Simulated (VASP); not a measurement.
Input of a VASP 6.6.1 run:

INCAR

```
ALGO = Normal
DIPOL = 0.5 0.5 0.294
EDIFF = 1E-6
ENCUT = 400
GGA = PE
GGA_COMPAT = F
IDIPOL = 3
ISIF = 2
ISMEAR = 0
LASPH = T
LCHARG = F
LDIPOL = T
LREAL = F
LWAVE = F
NBANDS = 12
NELM = 120
NELMDL = -8
PREC = Accurate
SIGMA = 0.1
```

The input KPOINTS:

```
k-points
0
Gamma
  4 4 1
```

POSCAR

```
AlSe
1.0
    3.6643984506      0.5382780321      0.0000000000
   -0.5401378605      3.6641247708      0.0000000000
    0.0000000000      0.0000000000     23.8000000000
Al Se
1 1
Direct
    0.5000000000      0.5000000000      0.2941176471
    0.0000000000      0.0000000000      0.2941176471
```

Potentials or basis: VASP PAW PBE potentials, release 64 (Al, Se).

The run is started by

```console
$ cat potpaw_PBE.64/Al/POTCAR potpaw_PBE.64/Se/POTCAR > POTCAR
$ mpirun -np 1 vasp_std > vasp.out
```

Problem. Estimate the band gap on the k mesh.

Solution. Zero (an odd number of electrons rules out a gap without spin polarisation).

Caveat: an odd number of electrons without spin polarisation forces a metal; a magnetic or distorted state may lie lower.

Timing: the PBE single point behind this (2 atoms in its input) needed 26 s on one MPI rank of Intel Xeon (Emerald Rapids). The host was shared with other jobs, which can slow a run.
